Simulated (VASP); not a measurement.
Input of a VASP 6.6.1 run:

INCAR

```
SYSTEM = InSb
  ALGO = Normal
  EDIFF = 1E-6
  ENCUT = 500
  GGA = PE
  GGA_COMPAT = .False.
  ISIF = 2
  ISMEAR = -1
  LASPH = .True.
  LCHARG = .False.
  LREAL = .False.
  LWAVE = .False.
  NBANDS = 21
  NELM = 120
  PREC = Accurate
  SIGMA = 0.02
```

KPOINTS

```
k-points
0
Gamma
  6 6 6
  0 0 0
```

Contents of POSCAR:

```
InSb
1.0
   -0.0364404643      3.2758676834      3.2758676834
    3.2758676834     -0.0364404643      3.2758676834
    3.2758676834      3.2758676834     -0.0364404643
In Sb
1 1
Direct
   -0.0009524052     -0.0009524052     -0.0009524052
    0.2509524052      0.2509524052      0.2509524052
```

Potentials or basis: VASP PAW PBE potentials, release 64 (In_d, Sb_d_GW).

Launch:

```bash
$ cat potpaw_PBE.64/In_d/POTCAR potpaw_PBE.64/Sb_d_GW/POTCAR > POTCAR
$ mpirun -np 1 vasp_std > vasp.out
```

Question: Estimate the pressure.

Answer: 0.8 GPa.

Question: What does it give for the band gap on the k mesh?

Answer: 0.11 eV.

Forces on the atoms (eV/Å):
```
In  -0.007 -0.007 -0.007
Sb   0.007  0.007  0.007
```

Caveat: the cell differs from its parent crystal (epitaxial 111 strain +1.0%); semilocal functionals underestimate gaps, and a narrow one can read as zero; spin-orbit coupling is left out, which moves the levels of the heavy elements. A k mesh can miss the band edges.

Time and hardware: the PBE single point behind this (2 atoms in its input) took 60 s (wall time) on one MPI rank of Intel Xeon Platinum 8488C (Sapphire Rapids). The host was shared with other jobs, which can slow a run.
